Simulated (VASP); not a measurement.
# Li16ScNb15HO48 (a cell with a defect) in VASP: single point with PBE

Aim: the single point of Li16ScNb15HO48 (a cell with a defect) with PBE.

Everything below comes from runs of VASP 6.6.1. Logs are shortened: lines on timing, memory, paths and dates and some standing lists are left out, and cuts for length are marked.

## Step 1: The cell of the first run

The cell holds a defect, 81 atoms: a = 10.989 Å, b = 10.989 Å, c = 10.989 Å, α = 55.87°, β = 55.87°, γ = 55.87°.

## Step 2: Single point, PBE

The input, INCAR:

```
SYSTEM = Li16ScNb15HO48
  PREC = Accurate
  ENCUT = 650
  EDIFF = 1E-6
  ISMEAR = 0
  SIGMA = 0.01
  LREAL = Auto
  LASPH = .True.
  NELM = 120
  ALGO = Normal
  ISIF = 2
  LWAVE = .False.
  LCHARG = .False.
  GGA = PE
  NBANDS = 318
  NELECT = 544.0
  ISYM = 0
  GGA_COMPAT = .False.
```

The input, KPOINTS:

```
Automatic mesh
0
Gamma
  1 1 1
  0 0 0
```

The input, POSCAR:

```
Li16ScNb15HO48
1.0
    5.1480000000      2.9721991900      9.2420000000
   -5.1480000000      2.9721991900      9.2420000000
    0.0000000000     -5.9443983700      9.2420000000
H O Li Nb Sc
1 48 16 15 1
Direct
    0.0348850196      0.9926277465      0.7295284904
    0.1096485461      0.9412591948      0.7826363988
    0.3047239091      0.1111681427      0.4326493822
    0.4351969570      0.8011246945      0.6098562840
    0.1862513262      0.8585541200      0.5487842845
    0.3631504978      0.0500606984      0.6841508071
    0.0619631079      0.1917885315      0.8474305062
    0.9326963422      0.3040351645      0.6083762886
    0.8759746733      0.0467821864      0.6854461741
    0.7980826843      0.1146545610      0.9320272295
    0.0521998347      0.6851692252      0.8626270858
    0.3019396182      0.6130953273      0.9329103646
    0.1926107476      0.8470725735      0.0579039733
    0.1843761232      0.3620232611      0.5492627353
    0.0563757565      0.1823258728      0.3587165903
    0.9311996351      0.7986720787      0.1112667759
    0.3578327224      0.5532489811      0.6812262682
    0.6086430614      0.9319741758      0.3053048463
    0.5552665364      0.6822146375      0.8597457336
    0.1107494057      0.4341327703      0.3021702963
    0.6841358821      0.8593901809      0.5534101868
    0.5501326453      0.1853486808      0.3626408834
    0.3618068328      0.0546059762      0.1823833029
    0.3046034323      0.1100085554      0.9361778184
    0.8494628487      0.0581539689      0.1933767133
    0.9339304891      0.8034325948      0.6088670291
    0.5540019898      0.6795743536      0.3609189233
    0.6819973842      0.8573165061      0.0566206662
    0.1094181931      0.9358993568      0.3014784053
    0.6790196942      0.3562364123      0.5562587767
    0.4278861312      0.3047512211      0.6093465424
    0.8605023026      0.5533469216      0.6836291046
    0.6062379659      0.4361732149      0.8025341227
    0.4344740672      0.3037208802      0.1082076419
    0.5574945817      0.1791638581      0.8575192777
    0.6123777976      0.9329334565      0.8024731010
    0.3636783828      0.5479128462      0.1844078155
    0.1098329039      0.4376601986      0.8041612687
    0.8024699823      0.1116044792      0.4393966064
    0.3049818556      0.6100887910      0.4266823890
    0.6865726183      0.3619939094      0.0507981443
    0.8594929896      0.5509245507      0.1847240105
    0.4374768406      0.8033691944      0.1083772662
    0.8026349875      0.6074023119      0.4360072567
    0.1846415917      0.3606674796      0.0530759161
    0.0511182857      0.6836558207      0.3619941719
    0.8047950739      0.6112135739      0.9325685008
    0.9358504080      0.3029077631      0.1108444589
    0.6105972716      0.4305784605      0.3026973235
    0.1487782156      0.1519795514      0.6422952860
    0.8828780229      0.8804986053      0.9084776796
    0.3957460369      0.8903286448      0.3888659903
    0.3892231965      0.8878521156      0.8926027572
    0.1411156951      0.6490307502      0.1381447186
    0.6444667684      0.6416577927      0.6424716094
    0.1460043478      0.6383062003      0.6304859741
    0.8897837114      0.3898051225      0.3949274830
    0.8959757296      0.3886732946      0.8888632886
    0.3899340691      0.3924670747      0.3938233743
    0.3958812060      0.3824556838      0.8918796780
    0.6466546828      0.1369475762      0.1421463668
    0.6309148634      0.1468950760      0.6437029964
    0.1441219485      0.1433958119      0.1424658284
    0.8914590345      0.8886840043      0.3910061199
    0.6439544992      0.6391970404      0.1410876092
    0.2692550023      0.7273189155      0.7436621295
    0.5020472673      0.0031945909      0.5008985756
    0.0044480042     -0.0004130167      0.4986231108
    0.7490273276      0.2538495135      0.7517559644
    0.2411897446      0.2498317422      0.7610010345
    0.2518099474      0.2525528805      0.2517361601
    0.0019816489      0.5014602834      0.5011484325
    0.5044963395      0.4987358621      0.0033424901
    0.0023196824      0.5026245001      0.0009466733
    0.5072416244      0.4936156593      0.4845256096
    0.7514512987      0.7491793758      0.2540141725
    0.2495752124      0.7592207997      0.2390014563
    0.7518965161      0.7511483974      0.7511975402
    0.5013530770     -0.0010843959      0.0028437474
    0.7646320288      0.2346906392      0.2489851183
    0.0003182451     -0.0000326472     -0.0020882899
```

Potentials or basis: VASP PAW PBE potentials, release 64 (H, O, Li_sv, Nb_sv, Sc_sv).

Command:

```bash
cat potpaw_PBE.64/H/POTCAR potpaw_PBE.64/O/POTCAR potpaw_PBE.64/Li_sv/POTCAR potpaw_PBE.64/Nb_sv/POTCAR potpaw_PBE.64/Sc_sv/POTCAR > POTCAR
mpirun -np 1 vasp_gam > vasp.out
```

OUTCAR:

```text
SYSTEM = Li16ScNb15HO48
   PREC = Accurate
   ENCUT = 650
   EDIFF = 1E-6
   ISMEAR = 0
   LREAL = Auto
   LASPH = .True.
   NELM = 120
   ISIF = 2
   GGA = PE
   NELECT = 544.0
   ISYM = 0

 ion  position               nearest neighbor table
   1  0.035  0.993  0.730-   2 0.99
   2  0.110  0.941  0.783-   1 0.99  50 2.07  66 2.11  81 2.26
   3  0.305  0.111  0.433-  71 1.88  50 2.08  67 2.15  52 2.27
   4  0.435  0.801  0.610-  66 1.86  55 2.05  67 2.18  52 2.25
   5  0.186  0.859  0.549-  68 1.87  52 2.05  66 2.18  56 2.28
   6  0.363  0.050  0.684-  67 1.87  53 2.02  50 2.17  70 2.20
   7  0.062  0.192  0.847-  70 1.95  58 1.99  81 2.02  50 2.10
   8  0.933  0.304  0.608-  69 1.89  50 2.10  72 2.16  57 2.21
   9  0.876  0.047  0.685-  68 1.90  51 2.09  69 2.19
  10  0.798  0.115  0.932-  69 1.85  61 2.01  81 2.17
  11  0.052  0.685  0.863-  74 1.87  51 2.00  66 2.16
  12  0.302  0.613  0.933-  66 1.85  54 2.03  73 2.20
  13  0.193  0.847  0.058-  77 1.96  53 1.98  81 2.01  54 2.12
  14  0.184  0.362  0.549-  72 1.87  59 2.00  50 2.11  70 2.21
  15  0.056  0.182  0.359-  68 1.89  57 2.06  71 2.14  63 2.21
  16  0.931  0.799  0.111-  76 1.85  54 2.02  51 2.14  81 2.18
  17  0.358  0.553  0.681-  66 1.93  75 2.05  60 2.09  56 2.24
  18  0.609  0.932  0.305-  76 1.89  61 2.04  67 2.15  52 2.20
[... 20 lines left out ...]
  39  0.802  0.112  0.439-  80 1.88  62 2.04  68 2.13
  40  0.305  0.610  0.427-  77 1.95  56 1.99  75 2.11  59 2.19
  41  0.687  0.362  0.051-  73 1.86  58 2.03  80 2.18
  42  0.859  0.551  0.185-  74 1.88  57 2.05  76 2.16  65 2.23
  43  0.437  0.803  0.108-  77 1.89  65 2.03  79 2.11  53 2.27
  44  0.803  0.607  0.436-  76 1.88  55 2.03  72 2.15  57 2.23
  45  0.185  0.361  0.053-  74 1.89  60 2.03  71 2.15  63 2.22
  46  0.051  0.684  0.362-  72 1.87  64 2.00  77 2.18  54 2.25
  47  0.805  0.611  0.933-  78 1.88  65 2.03  74 2.15
  48  0.936  0.303  0.111-  80 1.87  63 2.03  74 2.15  58 2.28
  49  0.611  0.431  0.303-  75 1.97  80 2.02  65 2.05  59 2.24
  50  0.149  0.152  0.642-   2 2.07   3 2.08   7 2.10   8 2.10  14 2.11   6 2.17
  51  0.883  0.880  0.908-  28 1.93  11 2.00   9 2.09  16 2.14
  52  0.396  0.890  0.389-  23 2.04  27 2.04   5 2.05  18 2.20   4 2.25   3 2.27
  53  0.389  0.888  0.893-  13 1.98   6 2.02  19 2.03  43 2.27
  54  0.141  0.649  0.138-  16 2.02  12 2.03  20 2.09  13 2.12  46 2.25  37 2.28  81 2.99
  55  0.644  0.642  0.642-  44 2.03  33 2.04   4 2.05  32 2.22  21 2.22  19 2.22
  56  0.146  0.638  0.630-  40 1.99  38 2.02  26 2.04  17 2.24   5 2.28
  57  0.890  0.390  0.395-  42 2.05  15 2.06  30 2.06   8 2.21  44 2.23  20 2.27
  58  0.896  0.389  0.889-   7 1.99  41 2.03  32 2.03  38 2.25  48 2.28
  59  0.390  0.392  0.394-  14 2.00  37 2.02  22 2.02  40 2.19  31 2.19  49 2.24
  60  0.396  0.382  0.892-  35 2.01  45 2.03  17 2.09  33 2.23  34 2.23
  61  0.647  0.137  0.142-  10 2.01  18 2.04  34 2.09  25 2.17  22 2.28  81 3.01
  62  0.631  0.147  0.644-  31 2.00  36 2.04  39 2.04  35 2.19  30 2.19
  63  0.144  0.143  0.142-  24 2.03  48 2.03  29 2.04  15 2.21  45 2.22  23 2.22
  64  0.891  0.889  0.391-  46 2.00  25 2.00  21 2.02  26 2.25  29 2.27
  65  0.644  0.639  0.141-  47 2.03  43 2.03  49 2.05  42 2.23  28 2.23  27 2.25
  66  0.269  0.727  0.744-  12 1.85   4 1.86  17 1.93   2 2.11  11 2.16   5 2.18
  67  0.502  0.003  0.501-  22 1.86   6 1.87  21 1.89   3 2.15  18 2.15   4 2.18
  68  0.004  1.000  0.499-   5 1.87  15 1.89   9 1.90  29 2.12  39 2.13  26 2.15
  69  0.749  0.254  0.752-  10 1.85  33 1.88   8 1.89  35 2.14  30 2.15   9 2.19
  70  0.241  0.250  0.761-  24 1.88  38 1.89  31 1.94   7 1.95   6 2.20  14 2.21
[... 8 lines left out ...]
  79  0.501  0.999  0.003-  23 1.88  28 1.88  35 1.89  43 2.11  24 2.12  36 2.16
  80  0.765  0.235  0.249-  48 1.87  39 1.88  25 1.92  49 2.02  41 2.18  22 2.19
  81  0.000  1.000  0.998-  13 2.01   7 2.02  25 2.03  10 2.17  16 2.18   2 2.26  54 2.99  61 3.01

IMPORTANT INFORMATION: All symmetrisations will be switched off!
NOSYMM: (Re-)initialisation of all symmetry stuff for point group C_1.

----------------------------------------------------------------------------------------

                                     Primitive cell

  volume of cell :     848.4645

  direct lattice vectors                    reciprocal lattice vectors
     5.148000000  2.972199190  9.242000000     0.097125097  0.056075201  0.036067229
[... 206 lines left out ...]
   dimension x,y,z NGXF=   192 NGYF=  192 NGZF=  192
   ions per type =               1  48  16  15   1
   NGX,Y,Z   is equivalent  to a cutoff of  14.52, 14.52, 14.52 a.u.
   NGXF,Y,Z  is equivalent  to a cutoff of  29.05, 29.05, 29.05 a.u.
 SYSTEM =  Li16ScNb15HO48
   PREC   = accura    normal or accurate (medium, high low for compatibility)
   ISTART =      0    job   : 0-new  1-cont  2-samecut
   ICHARG =      2    charge: 1-file 2-atom 10-const
   ISPIN  =      1    spin polarized calculation?
   LNONCOLLINEAR =      F non collinear calculations
   LSORBIT =      F    spin-orbit coupling
   LASPH  =      T    aspherical Exc in radial PAW
   ENCUT  =  650.0 eV  47.77 Ry    6.91 a.u.  22.84 22.84 22.84*2*pi/ulx,y,z
   NELM   =    120;   NELMIN=  2; NELMDL= -5     # of ELM steps
   EDIFF  = 0.1E-05   stopping-criterion for ELM
   LREAL  =      T    real-space projection
   EDIFFG = 0.1E-04   stopping-criterion for IOM
   NSW    =      0    number of steps for IOM
   IBRION =     -1    ionic relax: 0-MD 1-quasi-New 2-CG
   NFREE  =      0    steps in history (QN), initial steepest desc. (CG)
   ISIF   =      2    stress and relaxation
   ISYM   =      0    0-nonsym 1-usesym 2-fastsym
   POTIM  = 0.5000    time-step for ionic-motion
   TEBEG  =    0.0;   TEEND  =   0.0 temperature during run
   PSTRESS=    0.0 pullay stress
   NELECT =     544.0000    total number of electrons
   NUPDOWN=      -1.0000    fix difference up-down
   EMIN   =  10.00;   EMAX   =-10.00  energy-range for DOS
   EFERMI =   0.00;   METHOD = LEGACY
   ISMEAR =     0;   SIGMA  =   0.01  broadening in eV -4-tet -1-fermi 0-gaus
   EFERMI_NEDOS =   21; number of points for ismear=-14 and -15
   IALGO  =     38    algorithm
   IMIX   =      4    mixing-type and parameters
     AMIX     =   0.40;   BMIX     =  1.00
     AMIX_MAG =   1.60;   BMIX_MAG =  1.00
  volume/ion in A,a.u.               =      10.47        70.69
  Fermi-wavevector in a.u.,A,eV,Ry     =   1.411659  2.667649 27.113447  1.992782
  Thomas-Fermi vector in A             =   2.533488
   LORBIT       =      0    0 simple, 1 ext, 2 COOP (PROOUT), +10 PAW based schemes
   GGA     = PE    functional components
   LHFCALC =     F    Hartree Fock is set to
   AEXX    =    0.0000 exact exchange contribution
   IVDW    =     0    specifies the selected vdW correction
   LEPSILON=     F    determine dielectric tensor
   LRPA    =     F    only Hartree local field effects (RPA)
 non-spin polarized calculation
 Gauss-broadening in eV      SIGMA  =   0.01
  energy-cutoff  :      650.00
  volume of cell :      848.46
 maximum number of plane-waves:     15986
 NGX is ok and might be reduce to    90
   NGX = 45   NGY = 45   NGZ = 45

 number of electron     544.0000005 magnetization

 Free energy of the ion-electron system (eV)
  ---------------------------------------------------
  ext. energy  EPLUGINS =         0.00000000
  ---------------------------------------------------
  free energy    TOTEN  =      -634.53320828 eV

  energy without entropy =     -634.53320828  energy(sigma->0) =     -634.53320828

 E-fermi :   3.7536     XC(G=0): -10.8213

 val. band max:        3.5645427436   @ k =   0.0000   0.0000   0.0000
 cond. band min:       7.0061996480   @ k =   0.0000   0.0000   0.0000
 fundamental gap:      3.4416569044
 Fermi energy:         3.7535826877

 k-point     1 :       0.0000    0.0000    0.0000
  band No.  band energies     occupation
      1     -50.8510      2.00000
      2     -50.8256      2.00000
      3     -50.8190      2.00000
      4     -50.8158      2.00000
      5     -50.8064      2.00000
      6     -50.7836      2.00000
[... 276 lines left out ...]
    283       7.5198      0.00000
    284       7.5292      0.00000
 [bands above 284 left out]

------------------------ aborting loop because EDIFF is reached ----------------------------------------

  FORCE on cell =-STRESS in cart. coord.  units (eV):
  Direction    XX          YY          ZZ          XY          YZ          ZX
  --------------------------------------------------------------------------------------
  -------------------------------------------------------------------------------------
  Total       24.9864173     23.8471509     30.3573016      0.8646981      0.1655499     -0.6097678
  in kB       47.1824956     45.0311894     57.3244748      1.6328318      0.3126122     -1.1514402
  external PRESSURE =      49.8460533 kB  Pullay stress =       0.0000000 kB

 VOLUME and BASIS-vectors are now :
 -----------------------------------------------------------------------------
  energy-cutoff  :      650.00
  volume of cell :      848.46
      direct lattice vectors                 reciprocal lattice vectors
     5.148000000  2.972199190  9.242000000     0.097125097  0.056075201  0.036067229
    -5.148000000  2.972199190  9.242000000    -0.097125097  0.056075201  0.036067229
     0.000000000 -5.944398370  9.242000000     0.000000000 -0.112150402  0.036067229

 POSITION                                       TOTAL-FORCE (eV/Angst)
 -----------------------------------------------------------------------------------
     -4.93046     -1.28264     16.23858        -0.071294      0.027032     -0.070512
     -4.28113     -1.52880     16.94561         0.083620     -0.005263      0.032239
      0.99643     -1.33573      7.84222         0.002112      0.007735      0.008827
     -1.88380      0.04937     17.06238        -0.006444      0.000721      0.004245
     -3.46101     -0.15682     14.72796        -0.006017     -0.007387      0.007193
      1.61179     -2.83872     10.14182        -0.007089      0.009680      0.007955
[... 73 lines left out ...]
      2.72814      1.49012     11.53686        -0.018546     -0.001218     -0.011291
     -5.14619     -2.95894     18.46734         0.009312      0.007430     -0.039805
 -----------------------------------------------------------------------------------
    total drift:                                0.011024      0.005004      0.002006

  FREE ENERGIE OF THE ION-ELECTRON SYSTEM (eV)
  ---------------------------------------------------
  free  energy   TOTEN  =      -634.5332082795 eV

  energy  without entropy=     -634.5332082795  energy(sigma->0) =     -634.53320828
```

Wall time 39 min (1 thread of Intel Xeon 8259CL, shared host); peak memory 1.7 GiB.

Results:

```
Free energy   : -634.5332 eV
Largest force : 0.104 eV/Å
```

Forces in eV/Å, atoms in the order of the input:
```
H   -0.071  0.027 -0.071
O    0.084 -0.005  0.032
O    0.002  0.008  0.009
O   -0.006  0.001  0.004
O   -0.006 -0.007  0.007
O   -0.007  0.010  0.008
O   -0.019  0.071  0.043
O   -0.003 -0.002  0.006
O    0.002  0.010  0.007
O   -0.034  0.009 -0.029
O    0.010 -0.002  0.007
O    0.008  0.007  0.005
O    0.073 -0.024  0.046
O   -0.004 -0.010  0.005
O    0.010 -0.004  0.006
O    0.007 -0.036 -0.029
O    0.001  0.013  0.006
O    0.008 -0.005  0.003
O    0.009 -0.002  0.009
O    0.005 -0.008  0.008
O   -0.006 -0.006  0.006
O    0.010  0.001  0.009
O   -0.002  0.011  0.005
O    0.000  0.012  0.006
O   -0.048 -0.046  0.040
O   -0.010 -0.004  0.005
O    0.012  0.001  0.003
O   -0.010 -0.012  0.002
O    0.008 -0.007  0.006
O   -0.008 -0.004  0.002
O   -0.011 -0.001  0.003
O   -0.001  0.011  0.005
O    0.007 -0.006  0.005
O   -0.007 -0.001  0.005
O    0.014 -0.005  0.004
O    0.009 -0.007  0.006
O   -0.005  0.008  0.010
O    0.010 -0.008  0.005
O    0.006  0.011  0.004
O    0.003  0.013  0.003
O   -0.003 -0.008  0.009
O   -0.004  0.011  0.006
O   -0.013 -0.001  0.006
O    0.002  0.011  0.005
O   -0.009 -0.007  0.003
O    0.013  0.000  0.006
O    0.002  0.012  0.007
O   -0.006  0.001  0.007
O    0.013 -0.004  0.003
Li  -0.001  0.002  0.004
Li   0.004  0.005  0.009
Li   0.001  0.000  0.002
Li   0.001  0.002  0.002
Li   0.002 -0.001  0.001
Li   0.001  0.000  0.004
Li  -0.002 -0.003  0.002
Li  -0.001 -0.001  0.002
Li  -0.004 -0.001  0.002
Li  -0.001 -0.001  0.005
Li  -0.002  0.000  0.004
Li  -0.001  0.000  0.003
Li   0.003  0.000  0.006
Li   0.000  0.000  0.004
Li   0.003 -0.002  0.002
Li   0.002 -0.001  0.002
Nb  -0.015  0.003 -0.008
Nb   0.002 -0.005 -0.025
Nb   0.002  0.002 -0.021
Nb  -0.008  0.002 -0.028
Nb   0.004  0.000 -0.009
Nb   0.002  0.000 -0.022
Nb  -0.009  0.000 -0.022
Nb  -0.002  0.003 -0.023
Nb   0.000 -0.010 -0.023
Nb   0.000 -0.014 -0.011
Nb  -0.005 -0.007 -0.026
Nb  -0.001 -0.005 -0.014
Nb   0.000  0.000 -0.020
Nb  -0.002 -0.001 -0.019
Nb  -0.019 -0.001 -0.011
Sc   0.009  0.007 -0.040
```

Caveat: the k points lie up to 0.74 Å⁻¹ apart; the cell carries a net charge on a neutralising background, which shifts energy and pressure; the cell is charged against a uniform background, so pressure and absolute levels hang on convention.
